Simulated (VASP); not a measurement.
# Zr (P6_3/mmc) in VASP: single point with PBE

Aim: the single point of Zr with PBE.

Program: VASP 6.6.1. These are calculated values, not measurements. Logs are shortened: lines on timing, memory, paths and dates and some standing lists are left out, and cuts for length are marked.

## Step 1: The cell of the first run

It takes space group P6_3/mmc (No. 194, hexagonal). Conventional cell: a = 3.232 Å, b = 3.232 Å, c = 5.147 Å, α = 90.00°, β = 90.00°, γ = 120.00°. Within 4.2 Å of Zr (site symmetry -6m2) lie 12 Zr at 3.18 to 3.23 Å.

## Step 2: Single point, PBE

The input, INCAR:

```
SYSTEM = Zr
ALGO = Normal
EDIFF = 1E-6
ENCUT = 500
GGA = PE
GGA_COMPAT = .False.
ISIF = 2
ISMEAR = 0
LASPH = .True.
LCHARG = .False.
LREAL = .False.
LWAVE = .False.
NBANDS = 19
NELM = 120
PREC = Accurate
SIGMA = 0.1
```

The input, KPOINTS:

```
k-points
0
Gamma
  6 6 4
  0 0 0
```

The input, POSCAR:

```
Zr
1.0
    3.2319982225      0.0000000000      0.0000000000
   -1.6159991112      2.7989925656      0.0000000000
    0.0000000000      0.0000000000      5.1470000000
Zr
2
Direct
    0.3333333333      0.6666666667      0.2500000000
    0.6666666667      0.3333333333      0.7500000000
```

Potentials or basis: VASP PAW PBE potentials, release 64 (Zr_sv).

Run with:

```bash
$ cat potpaw_PBE.64/Zr_sv/POTCAR > POTCAR
$ mpirun -np 1 vasp_std > vasp.out
```

OUTCAR:

```text
SYSTEM = Zr
   EDIFF = 1E-6
   ENCUT = 500
   GGA = PE
   ISIF = 2
   ISMEAR = 0
   LASPH = .True.
   LREAL = .False.
   NELM = 120
   PREC = Accurate

 ion  position               nearest neighbor table
   1  0.333  0.667  0.250-   2 3.18   2 3.18   2 3.18   2 3.18   2 3.18   2 3.18
   2  0.667  0.333  0.750-   1 3.18   1 3.18   1 3.18   1 3.18   1 3.18   1 3.18

  LATTYP: Found a hexagonal cell.
 ALAT       =     3.2319982225
 C/A-ratio  =     1.5925132521

  Lattice vectors:

 A1 = (   3.2319982225,   0.0000000000,   0.0000000000)
 A2 = (  -1.6159991112,   2.7989925656,   0.0000000000)
 A3 = (   0.0000000000,   0.0000000000,   5.1470000000)

Analysis of symmetry for initial positions (statically):
=====================================================================
 Subroutine PRICEL returns:
 Original cell was already a primitive cell.

 Routine SETGRP: Setting up the symmetry group for a
 hexagonal supercell.

 Subroutine GETGRP returns: Found 24 space group operations
 (whereof 12 operations were pure point group operations)
 out of a pool of 24 trial point group operations.

The static configuration has the point symmetry D_3d.
 The point group associated with its full space group is D_6h.

Analysis of symmetry for dynamics (positions and initial velocities):
=====================================================================
 Subroutine PRICEL returns:
 Original cell was already a primitive cell.

 Routine SETGRP: Setting up the symmetry group for a
 hexagonal supercell.

 Subroutine GETGRP returns: Found 24 space group operations
 (whereof 12 operations were pure point group operations)
 out of a pool of 24 trial point group operations.

The dynamic configuration has the point symmetry D_3d.
 The point group associated with its full space group is D_6h.

 Subroutine INISYM returns: Found 24 space group operations
 (whereof 12 operations are pure point group operations),
 and found     1 'primitive' translations

----------------------------------------------------------------------------------------

                                     Primitive cell

  volume of cell :      46.5615

  direct lattice vectors                    reciprocal lattice vectors
     3.231998223  0.000000000  0.000000000     0.309406111  0.178635701  0.000000000
    -1.615999111  2.798992566  0.000000000     0.000000000  0.357271403  0.000000000
     0.000000000  0.000000000  5.147000000     0.000000000  0.000000000  0.194287935

  length of vectors
     3.231998223  3.231998222  5.147000000     0.357271403  0.357271403  0.194287935

  position of ions in fractional coordinates (direct lattice)
     0.333333333  0.666666667  0.250000000
     0.666666667  0.333333333  0.750000000

  ion indices of the primitive-cell ions
   primitive index   ion index
                 1           1
                 2           2

----------------------------------------------------------------------------------------

 KPOINTS: k-points

Automatic generation of k-mesh.
 Grid dimensions read from file:
 generate k-points for:    6    6    4

 Generating k-lattice:

  Cartesian coordinates                     Fractional coordinates (reciprocal lattice)
     0.051567685  0.029772617  0.000000000     0.166666667  0.000000000  0.000000000
     0.000000000  0.059545234  0.000000000     0.000000000  0.166666667  0.000000000
     0.000000000  0.000000000  0.048571984     0.000000000  0.000000000  0.250000000

  Length of vectors
     0.059545234  0.059545234  0.048571984

  Shift w.r.t. Gamma in fractional coordinates (k-lattice)
     0.000000000  0.000000000  0.000000000

 Subroutine IBZKPT returns following result:
 ===========================================

 Found     21 irreducible k-points:

 Following reciprocal coordinates:
            Coordinates               Weight
  0.000000  0.000000  0.000000      1.000000
  0.166667  0.000000  0.000000      6.000000
  0.333333 -0.000000  0.000000      6.000000
  0.500000 -0.000000  0.000000      3.000000
  0.166667  0.166667  0.000000      6.000000
  0.333333  0.166667  0.000000     12.000000
[... 13 lines left out ...]
  0.333333  0.166667  0.500000     12.000000
  0.333333  0.333333  0.500000      2.000000
   k-points           NKPTS =     21   k-points in BZ     NKDIM =     21   number of bands    NBANDS=     19
   number of dos      NEDOS =    301   number of ions     NIONS =      2
   total plane-waves  NPLWV =  23040
   dimension x,y,z NGX =    24 NGY =   24 NGZ =   40
   dimension x,y,z NGXF=    48 NGYF=   48 NGZF=   80
   ions per type =               2
   NGX,Y,Z   is equivalent  to a cutoff of  12.35, 12.35, 12.92 a.u.
   NGXF,Y,Z  is equivalent  to a cutoff of  24.69, 24.69, 25.84 a.u.
 SYSTEM =  Zr
   PREC   = accura    normal or accurate (medium, high low for compatibility)
   ISTART =      0    job   : 0-new  1-cont  2-samecut
   ICHARG =      2    charge: 1-file 2-atom 10-const
   ISPIN  =      1    spin polarized calculation?
   LNONCOLLINEAR =      F non collinear calculations
   LSORBIT =      F    spin-orbit coupling
   LASPH  =      T    aspherical Exc in radial PAW
   ENCUT  =  500.0 eV  36.75 Ry    6.06 a.u.   5.89  5.89  9.38*2*pi/ulx,y,z
   NELM   =    120;   NELMIN=  2; NELMDL= -5     # of ELM steps
   EDIFF  = 0.1E-05   stopping-criterion for ELM
   LREAL  =      F    real-space projection
   EDIFFG = 0.1E-04   stopping-criterion for IOM
   NSW    =      0    number of steps for IOM
   IBRION =     -1    ionic relax: 0-MD 1-quasi-New 2-CG
   NFREE  =      0    steps in history (QN), initial steepest desc. (CG)
   ISIF   =      2    stress and relaxation
   ISYM   =      2    0-nonsym 1-usesym 2-fastsym
   POTIM  = 0.5000    time-step for ionic-motion
   TEBEG  =    0.0;   TEEND  =   0.0 temperature during run
   PSTRESS=    0.0 pullay stress
   NELECT =      24.0000    total number of electrons
   NUPDOWN=      -1.0000    fix difference up-down
   EMIN   =  10.00;   EMAX   =-10.00  energy-range for DOS
   EFERMI =   0.00;   METHOD = LEGACY
   ISMEAR =     0;   SIGMA  =   0.10  broadening in eV -4-tet -1-fermi 0-gaus
   EFERMI_NEDOS =   21; number of points for ismear=-14 and -15
   IALGO  =     38    algorithm
   IMIX   =      4    mixing-type and parameters
     AMIX     =   0.40;   BMIX     =  1.00
     AMIX_MAG =   1.60;   BMIX_MAG =  1.00
  volume/ion in A,a.u.               =      23.28       157.11
  Fermi-wavevector in a.u.,A,eV,Ry     =   1.312612  2.480476 23.442147  1.722949
  Thomas-Fermi vector in A             =   2.442992
   LORBIT       =      0    0 simple, 1 ext, 2 COOP (PROOUT), +10 PAW based schemes
   GGA     = PE    functional components
   LHFCALC =     F    Hartree Fock is set to
   AEXX    =    0.0000 exact exchange contribution
   IVDW    =     0    specifies the selected vdW correction
   LEPSILON=     F    determine dielectric tensor
   LRPA    =     F    only Hartree local field effects (RPA)
 non-spin polarized calculation
 Gauss-broadening in eV      SIGMA  =   0.10
  energy-cutoff  :      500.00
  volume of cell :       46.56
 maximum number of plane-waves:      1194
 NGX is ok and might be reduce to    24

 number of electron      24.0000000 magnetization

 Free energy of the ion-electron system (eV)
  ---------------------------------------------------
  ext. energy  EPLUGINS =         0.00000000
  ---------------------------------------------------
  free energy    TOTEN  =       -17.03738713 eV

  energy without entropy =      -17.02491948  energy(sigma->0) =      -17.03115330

 E-fermi :   9.0482     XC(G=0): -11.0814

 val. band max:        9.0361418934   @ k =   0.0000   0.0000   0.5000
 cond. band min:       9.0874795359   @ k =   0.3333   0.3333   0.2500
 fundamental gap:      0.0513376424
 Fermi energy:         9.0482365608

 k-point     1 :       0.0000    0.0000    0.0000
  band No.  band energies     occupation
      1     -39.8376      2.00000
      2     -39.6830      2.00000
      3     -18.3679      2.00000
      4     -17.4887      2.00000
      5     -17.4887      2.00000
      6     -17.3609      2.00000
[... 11 lines left out ...]
     18      11.1305      0.00000
     19      13.4284      0.00000

 k-point     2 :       0.1667    0.0000    0.0000
  band No.  band energies     occupation
      1     -39.8078      2.00000
      2     -39.6713      2.00000
      3     -18.2860      2.00000
      4     -17.6631      2.00000
      5     -17.5446      2.00000
      6     -17.5247      2.00000
[... 11 lines left out ...]
     18      11.2157      0.00000
     19      13.8074      0.00000

 k-point     3 :       0.3333   -0.0000    0.0000
  band No.  band energies     occupation
      1     -39.7423      2.00000
      2     -39.6530      2.00000
      3     -18.0857      2.00000
      4     -18.0102      2.00000
      5     -17.8544      2.00000
      6     -17.6480      2.00000
[... 11 lines left out ...]
     18      12.8993      0.00000
     19      14.1932      0.00000

 k-point     4 :       0.5000   -0.0000    0.0000
  band No.  band energies     occupation
      1     -39.7018      2.00000
      2     -39.6513      2.00000
      3     -18.1815      2.00000
      4     -18.0093      2.00000
      5     -17.9357      2.00000
      6     -17.6970      2.00000
[... 11 lines left out ...]
     18      14.2972      0.00000
     19      15.1514      0.00000

 k-point     5 :       0.1667    0.1667    0.0000
  band No.  band energies     occupation
      1     -39.7598      2.00000
      2     -39.6565      2.00000
      3     -18.1432      2.00000
      4     -17.8456      2.00000
      5     -17.8309      2.00000
      6     -17.5973      2.00000
[... 11 lines left out ...]
     18      12.7640      0.00000
     19      13.9117      0.00000
[... 268 lines left out ...]
      2     -39.6765      2.00000
      3     -18.2562      2.00000
      4     -18.2562      2.00000
      5     -17.6034      2.00000
      6     -17.6034      2.00000
[... 11 lines left out ...]
     18      14.1390      0.00000
     19      14.2157      0.00000

 k-point    19 :       0.1667    0.1667    0.5000
  band No.  band energies     occupation
      1     -39.7084      2.00000
      2     -39.7084      2.00000
      3     -18.0378      2.00000
      4     -18.0378      2.00000
      5     -17.6234      2.00000
      6     -17.6234      2.00000
[... 11 lines left out ...]
     18      13.0695      0.00000
     19      13.6377      0.00000

 k-point    20 :       0.3333    0.1667    0.5000
  band No.  band energies     occupation
      1     -39.6766      2.00000
      2     -39.6766      2.00000
      3     -18.1816      2.00000
      4     -18.1816      2.00000
      5     -17.7322      2.00000
      6     -17.7322      2.00000
[... 11 lines left out ...]
     18      13.7366      0.00000
     19      15.0425      0.00000

 k-point    21 :       0.3333    0.3333    0.5000
  band No.  band energies     occupation
      1     -39.6659      2.00000
      2     -39.6659      2.00000
      3     -18.1300      2.00000
      4     -18.1300      2.00000
      5     -17.8918      2.00000
      6     -17.8918      2.00000
[... 11 lines left out ...]
     18      13.3829      0.00000
     19      17.0301      0.00000

------------------------ aborting loop because EDIFF is reached ----------------------------------------

  FORCE on cell =-STRESS in cart. coord.  units (eV):
  Direction    XX          YY          ZZ          XY          YZ          ZX
  --------------------------------------------------------------------------------------
  -------------------------------------------------------------------------------------
  Total        0.0093697      0.0093697      0.2455060      0.0000000     -0.0000000     -0.0000000
  in kB        0.3224108      0.3224108      8.4478398      0.0000000     -0.0000000     -0.0000000
  external PRESSURE =       3.0308871 kB  Pullay stress =       0.0000000 kB

 VOLUME and BASIS-vectors are now :
 -----------------------------------------------------------------------------
  energy-cutoff  :      500.00
  volume of cell :       46.56
      direct lattice vectors                 reciprocal lattice vectors
     3.231998223  0.000000000  0.000000000     0.309406111  0.178635701  0.000000000
    -1.615999111  2.798992566  0.000000000     0.000000000  0.357271403  0.000000000
     0.000000000  0.000000000  5.147000000     0.000000000  0.000000000  0.194287935

 POSITION                                       TOTAL-FORCE (eV/Angst)
 -----------------------------------------------------------------------------------
     -0.00000      1.86600      1.28675         0.000000      0.000000      0.000000
      1.61600      0.93300      3.86025        -0.000000     -0.000000      0.000000
 -----------------------------------------------------------------------------------
    total drift:                               -0.000000      0.000000     -0.000000

  FREE ENERGIE OF THE ION-ELECTRON SYSTEM (eV)
  ---------------------------------------------------
  free  energy   TOTEN  =       -17.0373871311 eV

  energy  without entropy=      -17.0249194766  energy(sigma->0) =      -17.03115330
```

It took 12 s on 1 thread of Intel Xeon 8481C, shared host; peak memory 0.16 GiB.

Results:

```yaml
Free_energy: -17.0374 eV
Pressure: 0.3 GPa
Band_gap_on_the_k_mesh: zero (bands 12 and 13 overlap by 0.90 eV)
```

Stress tensor (GPa, compression positive):
```
0.03 0.00 0.00
0.00 0.03 0.00
0.00 0.00 0.84
```

Caveat: the k points lie up to 0.37 Å⁻¹ apart, too coarse for converged energies and pressures of a metal.

The gap in the log of VASP goes by the Fermi energy; the results here count the filled bands.